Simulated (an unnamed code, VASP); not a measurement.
# Two plane-wave programs on BaSr3Ti4O12

```
CELL_PARAMETERS angstrom
3.91138 0.00000 0.00000
0.00000 3.91138 0.00000
0.00000 0.00000 15.64373
ATOMIC_POSITIONS crystal
Ba 0.00000 0.00000 0.00000
Sr 0.00000 0.00000 0.25218
Sr 0.00000 0.00000 0.50000
Sr 0.00000 0.00000 0.74782
Ti 0.50000 0.50000 0.12836
Ti 0.50000 0.50000 0.37604
Ti 0.50000 0.50000 0.62396
Ti 0.50000 0.50000 0.87164
O 0.00000 0.50000 0.12994
O 0.00000 0.50000 0.37609
O 0.00000 0.50000 0.62391
O 0.00000 0.50000 0.87006
O 0.50000 0.50000 0.00000
O 0.50000 0.50000 0.25200
O 0.50000 0.50000 0.50000
O 0.50000 0.50000 0.74800
O 0.50000 0.00000 0.12994
O 0.50000 0.00000 0.37609
O 0.50000 0.00000 0.62391
O 0.50000 0.00000 0.87006
```

Alike in both runs: task single point; functional PBEsol; k mesh 8 × 8 × 2; occupations gaussian, width 0.02 eV; no spin polarisation.

|  | VASP | unnamed code |
| --- | --- | --- |
| version | VASP 6.6.1 | unnamed code |
| potentials or method | VASP PAW PBE potentials, release 64 (Ba_sv, Sr_sv, Ti_sv, O) | scalar-relativistic, plane waves, PAW |
| plane-wave cutoff (eV) | 520 | 420 |
| valence electrons in the cell | 160 | 160 |

The unnamed code gave:

```
gap on the k mesh at the Fermi level (eV) : 1.83
least direct gap on the mesh (eV)         : 2.08
pressure (GPa)                            : 0.0
rms of the force components (eV/Å)        : 0.000
```

Task: Which values does VASP return?

Result: gap on the k mesh at the Fermi level (eV): 1.79; least direct gap on the mesh (eV): 2.07; pressure (GPa): 1.0; rms of the force components (eV/Å): 0.013.

VASP's potentials were made for PBE, not for PBEsol. Atom by atom the forces differ by 0.013 eV/Å (rms over components).

Spin-orbit coupling is off throughout.

Time and hardware:

|  | VASP | unnamed code |
| --- | --- | --- |
| wall time | not given | 122 s |
| run on | 1 core | 4 threads |
| processor | Intel Xeon Platinum 8488C (Sapphire Rapids) | Intel Xeon at 2.5 GHz (Skylake/Cascade Lake) |
| launch command | `mpirun -np 1 vasp_std > vasp.out` | `dft run input.yaml --threads 4 --pin off --max-ram 10240MiB --backend cpu --events-out ev --progress --plain --runs-dir out` |

Each run was timed once on a shared host, so it is rough. A run may also have computed things that aren't shown. The unnamed code was a development build.
